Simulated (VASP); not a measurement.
MgGe2: single point with PBEsol

Crystal: MgGe2.

```
Ge Mg
1.0
     5.55848   -1.96028    0.00000
     5.48449    1.73942    0.00000
    -3.21762    0.06435    6.00777
Ge Mg
4 2
Direct
  0.52923 0.52923 0.29362
  0.47077 0.47077 0.70638
  0.88039 0.88039 0.98544
  0.11961 0.11961 0.01456
  0.81529 0.81529 0.34925
  0.18471 0.18471 0.65075
```

```json
{"Program": "VASP 6.6.1", "Task": "single point", "Functional": "PBEsol", "Potentials or basis": "VASP PAW PBE potentials, release 64 (Ge_d, Mg)", "Cutoff": "520 eV", "k mesh": "6 × 7 × 4", "Occupations": "fermi-dirac, width 0.05 eV", "Spin": "no spin polarisation", "Dipole correction": "no", "Further INCAR settings": "ALGO = Normal; EDIFF = 1e-06; NBANDS = 39"}
```

```yaml
Pressure: -2.8 GPa
Largest_force: 0.129 eV/Å
Band_gap_on_the_k_mesh: zero (bands 30 and 31 overlap by 2.03 eV)
```

Forces in eV/Å, atoms in the order of the input:
```
Ge  -0.069  0.031 -0.018
Ge   0.069 -0.031  0.018
Ge   0.049 -0.059  0.103
Ge  -0.049  0.059 -0.103
Mg  -0.019 -0.012 -0.005
Mg   0.019  0.012  0.005
```

Stress tensor (GPa, compression positive):
```
-2.27  0.67 -0.14
 0.67 -3.59  0.26
-0.14  0.26 -2.58
```

Levels at points of the mesh, in eV from the Fermi level:
```
           k point  band 27  band 28  band 29  band 30  band 31  band 32  band 33  band 34
(0.00, 0.00, 0.00)    -3.03    -0.68     0.15     1.14     1.14     2.32     2.71     2.72
(0.50, 0.00, 0.00)    -3.67    -3.01    -1.45    -1.18    -0.63     0.28     1.69     2.31
(0.00, 0.00, 0.50)    -1.70    -1.23    -0.57    -0.26     0.26     0.53     2.42     2.76
(0.50, 0.00, 0.50)    -2.35    -1.59    -0.94    -0.87    -0.83    -0.12     0.63     1.26
```

Run time: 18 min on 1 thread of Intel(R) Xeon(R) 6975P-C (Granite Rapids) (shared host), peak memory 0.55 GiB.

Caveat: the PAW data sets were made with another functional, which shifts forces and pressure a little.
